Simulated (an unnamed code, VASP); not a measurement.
Two plane-wave programs on Li4NbO4

INCAR

```
SYSTEM = Li4NbO4
PREC = Accurate
ENCUT = 600
EDIFF = 1E-6
ISMEAR = 0
SIGMA = 0.02
LREAL = .False.
LASPH = .True.
NELM = 80
ALGO = Normal
ISIF = 3
LWAVE = .False.
LCHARG = .False.
GGA = PS
IBRION = 2
NSW = 100
EDIFFG = -0.005
KPAR = 4
```

Contents of KPOINTS:

```
Automatic mesh
0
Gamma
  10 10 10
  0 0 0
```

The input POSCAR:

```
Li4NbO4
1.0
   -3.8164090803      3.8164090803      1.6309469580
    3.8164090803     -3.8164090803      1.6309469580
    3.8164090803      3.8164090803     -1.6309469580
Li Nb O
4 1 4
Direct
    0.3353647212      0.1575699273      0.4929346486
    0.8424300727      0.3353647212      0.1777947939
    0.1575699273      0.6646352788      0.8222052061
    0.6646352788      0.8424300727      0.5070653514
    0.0000000000      0.0000000000      0.0000000000
    0.7590949233      0.0789273105      0.8380222339
    0.9210726895      0.7590949233      0.6801676128
    0.0789273105      0.2409050767      0.3198323872
    0.2409050767      0.9210726895      0.1619777661
```

Input for the unnamed code:

```yaml
crystal:
  lattice:
    - [-3.8164090803, 3.8164090803, 1.630946958]
    - [3.8164090803, -3.8164090803, 1.630946958]
    - [3.8164090803, 3.8164090803, -1.630946958]
  atoms:
    - { symbol: Li, position: [0.3353647212, 0.1575699273, 0.4929346486] }
    - { symbol: Li, position: [0.8424300727, 0.3353647212, 0.1777947939] }
    - { symbol: Li, position: [0.1575699273, 0.6646352788, 0.8222052061] }
    - { symbol: Li, position: [0.6646352788, 0.8424300727, 0.5070653514] }
    - { symbol: Nb, position: [0.0, 0.0, 0.0] }
    - { symbol: O, position: [0.7590949233, 0.0789273105, 0.8380222339] }
    - { symbol: O, position: [0.9210726895, 0.7590949233, 0.6801676128] }
    - { symbol: O, position: [0.0789273105, 0.2409050767, 0.3198323872] }
    - { symbol: O, position: [0.2409050767, 0.9210726895, 0.1619777661] }
basis:
  ecutwfc: 420
kpoints:
  mp_grid: { grid: [10, 10, 10] }
hamiltonian:
  xc: pbesol
  pseudopotentials: { kind: paw, paw: { folder: soft_1 } }
scf:
  occupations: { method: gaussian, width: 0.02 }
output:
  forces: true
  stress: true
  eigenvalues: true
  write_density: true
  write_potential: true
  elf: true
  volumetric_format: npy
relax:
  adjacent_minimum: "off"
  f_tol: 0.005
  max_steps: 80
  cell: { stress_tol: 0.05 }
```

Alike in both runs: task relaxation of cell and atoms; functional PBEsol; k mesh 10 × 10 × 10; occupations gaussian, width 0.02 eV; no spin polarisation.

```csv
,VASP,unnamed code
version,VASP 6.6.1,unnamed code
potentials or method,"VASP PAW PBE potentials, release 64 (Li_sv, Nb_sv, O)","scalar-relativistic, plane waves, PAW"
plane-wave cutoff (eV),600,420
valence electrons in the cell,49,49
```

|  | VASP | unnamed code | unnamed code less VASP |
| --- | --- | --- | --- |
| relaxed volume (Å³/atom) | 10.52 | 10.53 | +0.006 |
| relaxed length of the cell vector where the two differ most in proportion (Å) | 5.632 | 5.632 | +0.0004 |

VASP's potentials were made for PBE, not for PBEsol, and the unnamed code warns of the same on its side.

Noted on VASP's run: the cutoff is under 1.25 times that of the potentials, so the pressure is a little rough.

Run times:

|  | unnamed code | VASP |
| --- | --- | --- |
| wall time | 30 s | not given |
| run on | 4 threads | 4 cores (one MPI rank each) |
| processor | Arm Neoverse V2 | virtual AMD Turin |
| launch command | `dft run input.yaml --threads 4 --pin off --max-ram 8192MiB --backend cpu --events-out ev --progress --plain --runs-dir out` | `mpirun -np 4 vasp_std > vasp.out` |

Each time is that of a single run on a host shared with other jobs, which can slow it. The unnamed code's time covers its whole relaxation, of 5 steps. The unnamed code was a development build. These times show the scale of the cost.
